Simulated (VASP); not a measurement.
# PtSe2 in VASP: further runs, part 2 of 3

VASP 6.6.1.

### 3 Single point, PBE+D3(BJ)

This run uses another cell than the first one.

Contents of INCAR:

```
PREC = Accurate
ENCUT = 400
EDIFF = 1E-6
ISMEAR = 0
SIGMA = 0.02
LREAL = F
LASPH = T
NELM = 120
ALGO = Normal
ISIF = 2
LWAVE = F
LCHARG = F
LDIPOL = T
IDIPOL = 3
DIPOL = 0.5 0.5 0.500
GGA = PE
IVDW = 12
NBANDS = 18
GGA_COMPAT = F
NELMDL = -8
```

Contents of KPOINTS:

```
Automatic mesh
0
Gamma
  9 9 1
```

Contents of POSCAR:

```
PtSe2
1.0
    3.7680000000      0.0000000000      0.0000000000
   -1.8840000000      3.2631837215      0.0000000000
    0.0000000000      0.0000000000     32.0000000000
Pt Se
1 2
Direct
    0.0000000000      0.0000000000      0.5000000000
    0.3333333333      0.6666666667      0.5396093750
    0.6666666667      0.3333333333      0.4603906250
```

Potentials or basis: VASP PAW PBE potentials, release 64 (Pt, Se).

Launch:

```console
cat potpaw_PBE.64/Pt/POTCAR potpaw_PBE.64/Se/POTCAR > POTCAR
mpirun -np 1 vasp_std > vasp.out
```

OUTCAR:

```text
PREC = Accurate
   ENCUT = 400
   EDIFF = 1E-6
   ISMEAR = 0
   LREAL = F
   LASPH = T
   NELM = 120
   ISIF = 2
   GGA = PE
   IVDW = 12
   NELMDL = -8
 IVDW          = 12

 ion  position               nearest neighbor table
   1  0.000  0.000  0.500-   2 2.52   3 2.52   3 2.52   2 2.52   3 2.52   2 2.52
   2  0.333  0.667  0.540-   1 2.52   1 2.52   1 2.52
   3  0.667  0.333  0.460-   1 2.52   1 2.52   1 2.52

  LATTYP: Found a hexagonal cell.
 ALAT       =     3.7680000000
 C/A-ratio  =     8.4925690021

  Lattice vectors:

 A1 = (   3.7680000000,   0.0000000000,   0.0000000000)
 A2 = (  -1.8840000000,   3.2631837215,   0.0000000000)
 A3 = (   0.0000000000,   0.0000000000,  32.0000000000)

Analysis of symmetry for initial positions (statically):
=====================================================================
 Subroutine PRICEL returns:
 Original cell was already a primitive cell.

 Routine SETGRP: Setting up the symmetry group for a
 hexagonal supercell.

 Subroutine GETGRP returns: Found 12 space group operations
 (whereof 12 operations were pure point group operations)
 out of a pool of 24 trial point group operations.

The static configuration has the point symmetry D_3d.

Analysis of symmetry for dynamics (positions and initial velocities):
=====================================================================
 Subroutine PRICEL returns:
 Original cell was already a primitive cell.

 Routine SETGRP: Setting up the symmetry group for a
 hexagonal supercell.

 Subroutine GETGRP returns: Found 12 space group operations
 (whereof 12 operations were pure point group operations)
 out of a pool of 24 trial point group operations.

The dynamic configuration has the point symmetry D_3d.

 Subroutine INISYM returns: Found 12 space group operations
 (whereof 12 operations are pure point group operations),
 and found     1 'primitive' translations

[... 107 lines left out ...]
   LORBIT       =      0    0 simple, 1 ext, 2 COOP (PROOUT), +10 PAW based schemes
   GGA     = PE    functional components
   LHFCALC =     F    Hartree Fock is set to
   AEXX    =    0.0000 exact exchange contribution
   IVDW    =    12    specifies the selected vdW correction
   LEPSILON=     F    determine dielectric tensor
   LRPA    =     F    only Hartree local field effects (RPA)
 non-spin polarized calculation
 Gauss-broadening in eV      SIGMA  =   0.02
  energy-cutoff  :      400.00
  volume of cell :      393.46
 maximum number of plane-waves:      7172
 NGX is ok and might be reduce to    28
   NGX = 13   NGY = 13   NGZ =105

 number of electron      21.9999997 magnetization

 dipolmoment           0.000000      0.000000     -0.000000 electrons x Angstroem

 Free energy of the ion-electron system (eV)
  ---------------------------------------------------
  ext. energy  EPLUGINS =         0.00000000
  ---------------------------------------------------
  free energy    TOTEN  =       -14.28399401 eV

  energy without entropy =      -14.28399401  energy(sigma->0) =      -14.28399401

 E-fermi :  -3.8996     XC(G=0):  -2.0857

 val. band max:       -4.0247031241   @ k =   0.1111   0.1111   0.0000
 cond. band min:      -2.6401373152   @ k =   0.2222  -0.0000   0.0000
 fundamental gap:      1.3845658089
 Fermi energy:        -3.8995571684

 k-point     1 :       0.0000    0.0000    0.0000
  band No.  band energies     occupation
      1     -18.0378      2.00000
      2     -16.1150      2.00000
      3      -9.1987      2.00000
      4      -9.1987      2.00000
      5      -8.9708      2.00000
      6      -6.8554      2.00000
[... 229 lines left out ...]
      5      -8.8606      2.00000
      6      -7.4148      2.00000
[... 10 lines left out ...]
     17       4.7323      0.00000
     18       4.7482      0.00000

------------------------ aborting loop because EDIFF is reached ----------------------------------------

 vacuum level on the upper side and lower side of the slab       (xc-potential included)        -0.113        -0.113

 Edisp (eV)   -0.87393

 E8    (eV) :    -0.4017

  FORCE on cell =-STRESS in cart. coord.  units (eV):
  Direction    XX          YY          ZZ          XY          YZ          ZX
  --------------------------------------------------------------------------------------
  -------------------------------------------------------------------------------------
  Total      -0.60530    -0.60530     0.64787     0.00000     0.00000    -0.00000
  in kB      -2.46477    -2.46477     2.63814     0.00000     0.00000    -0.00000
  external pressure =       -0.76 kB  Pullay stress =        0.00 kB

 VOLUME and BASIS-vectors are now :
 -----------------------------------------------------------------------------
  energy-cutoff  :      400.00
  volume of cell :      393.46
      direct lattice vectors                 reciprocal lattice vectors
     3.768000000  0.000000000  0.000000000     0.265392781  0.153224594  0.000000000
    -1.884000000  3.263183721  0.000000000     0.000000000  0.306449187  0.000000000
     0.000000000  0.000000000 32.000000000     0.000000000  0.000000000  0.031250000

 POSITION                                       TOTAL-FORCE (eV/Angst)
 -----------------------------------------------------------------------------------
      0.00000      0.00000     16.00000         0.000000      0.000000      0.000000
     -0.00000      2.17546     17.26750        -0.000000      0.000000      0.267296
      1.88400      1.08773     14.73250         0.000000      0.000000     -0.267296
 -----------------------------------------------------------------------------------
    total drift:                               -0.000000      0.000000      0.000000

  FREE ENERGIE OF THE ION-ELECTRON SYSTEM (eV)
  ---------------------------------------------------
  free  energy   TOTEN  =       -15.1579232954 eV

  energy  without entropy=      -15.1579232954  energy(sigma->0) =      -15.15792330

 vacuum level on the upper side and lower side of the slab         1.637         1.637
```

stdout:

```text
POSCAR found type information on POSCAR PtSe
 POSCAR found :  2 types and       3 ions
 scaLAPACK will be used
 LDA part: xc-table for (Slater+PW92), standard interpolation
 POSCAR, INCAR and KPOINTS ok, starting setup
 FFT: planning ... GRIDC
 FFT: planning ... GRID_SOFT
 FFT: planning ... GRID
 WAVECAR not read
 entering main loop
```

Run time: 93 s. Hardware: 1 thread of Intel Xeon 8481C, shared host; peak memory 0.44 GiB.

Results:

* Free energy: -15.1579 eV
* Largest force: 0.267 eV/Å
* Band gap on the k mesh: 1.38 eV (least direct gap 1.40 eV)
* Dispersion energy per atom: -0.291 eV

Forces in eV/Å, atoms in the order of the input:
```
Pt   0.000  0.000  0.000
Se   0.000  0.000  0.267
Se   0.000  0.000 -0.267
```

Caveat: spin-orbit coupling is left out, which moves the levels of the heavy elements.

[end of part 2 of 3]
